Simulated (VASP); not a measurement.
Input of a VASP 6.6.1 run:

Contents of INCAR:

```
ALGO     = Normal         # electronic algorithm
EDIFF    = 1E-7           # SCF threshold, eV
EDIFFG   = -0.002         # ionic threshold
ENCUT    = 450            # plane-wave cutoff, eV
GGA      = PS             # functional
GGA_COMPAT= F            
IBRION   = 2              # ionic algorithm
ISIF     = 2              # what is computed and relaxed
ISMEAR   = 0              # smearing method
LASPH    = T              # aspherical terms in the spheres
LCHARG   = F              # write CHGCAR
LREAL    = F              # projectors in reciprocal space
LWAVE    = F              # write WAVECAR
NELM     = 120            # most SCF steps
NELMIN   = 4            
NSW      = 60             # ionic steps
PREC     = Accurate       # precision mode
SIGMA    = 0.02           # smearing width, eV
```

KPOINTS

```
k-points
0
Gamma
  8 8 8
```

POSCAR

```
GaP
1.0
   -0.0144187372      2.7066615105      2.7310594888
    2.7066615105     -0.0144187372      2.7310594888
    2.6922427733      2.6922427733      0.0000000000
Ga P
1 1
Direct
   -0.0007734219     -0.0007734219      0.0007734219
    0.2507734219      0.2507734219      0.2492265781
```

Potentials or basis: VASP PAW PBE potentials, release 64 (Ga_d, P).

Launch:

```console
$ cat potpaw_PBE.64/Ga_d/POTCAR potpaw_PBE.64/P/POTCAR > POTCAR
$ mpirun -np 1 vasp_std > vasp.out
```

Task: Estimate the band gap on the k mesh.

Result: 1.41 eV, indirect (least direct gap 1.78 eV).

Task: Predict the energy gained by relaxing.

Result: 0.0 meV/atom.

Final structure:
```cif
data_structure
_symmetry_space_group_name_H-M 'P 1'
_symmetry_Int_Tables_number 1
_cell_length_a 3.8451
_cell_length_b 3.8451
_cell_length_c 3.8074
_cell_angle_alpha 60.324
_cell_angle_beta 60.324
_cell_angle_gamma 60.053
_cell_volume 40.01
loop_
_atom_site_label
_atom_site_type_symbol
_atom_site_fract_x
_atom_site_fract_y
_atom_site_fract_z
_atom_site_occupancy
Ga1 Ga 0.99925 0.99925 0.00075 1
P1 P 0.25075 0.25075 0.24925 1
```

Caveat: the cell differs from its parent crystal (strained cell). A k mesh can miss the band edges.

Timing: the PBEsol relaxation behind this (2 atoms in its input) took 91 s (wall time) on one MPI rank of Intel Xeon 8259CL. The host was shared with other jobs, which can slow a run.
